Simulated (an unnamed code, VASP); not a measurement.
# One calculation of W2Se, two programs

```xyz
3
Lattice="3.4470 0.0000 0.0000 0.0000 3.4470 0.0000 0.0000 0.0000 4.7732" Properties=species:S:1:pos:R:3 pbc="T T T"
W     0.0000    0.0000    0.0000
W     1.7235    1.7235    2.3866
Se    1.7235    1.7235    0.0000
```

Alike in both runs: functional PBE; k mesh 5 × 5 × 5; occupations gaussian, width 0.2 eV; no spin polarisation.

The unnamed code relaxed the structure, and its values are those at the end. VASP's run is a single point on that final structure, the one shown.

|  | VASP | unnamed code |
| --- | --- | --- |
| version | VASP 6.6.1 | unnamed code |
| potentials or method | VASP PAW PBE potentials, release 64 (W_sv, Se) | scalar-relativistic, plane waves, PAW |
| plane-wave cutoff (eV) | 500 | 420 |
| valence electrons in the cell | 34 | 44 |

```csv
,VASP,unnamed code,unnamed code less VASP
gap on the k mesh at the Fermi level (eV),none,none,-
pressure (GPa),0.5,0.0,-0.48
```

A gap of «none» marks a metal or a gap that the smearing closes. VASP's potentials hold 34 valence electrons a cell and the unnamed code's 44, so a difference there can come from the potentials and not from the codes.

The k mesh is coarse, so the values compare programs but aren't converged. Neither program's run includes spin-orbit coupling.

Cost of the runs:

- unnamed code: 23 s of wall time on 1 thread of an Intel Xeon at 2.7 GHz, started by `dft run input.yaml --threads 1 --pin off --max-ram 2560MiB --backend cpu --events-out ev --progress --plain --runs-dir out`.

Each time is that of a single run on a host shared with other jobs, which can slow it. The unnamed code's time covers its whole relaxation, of 7 steps. The unnamed code was a development build.
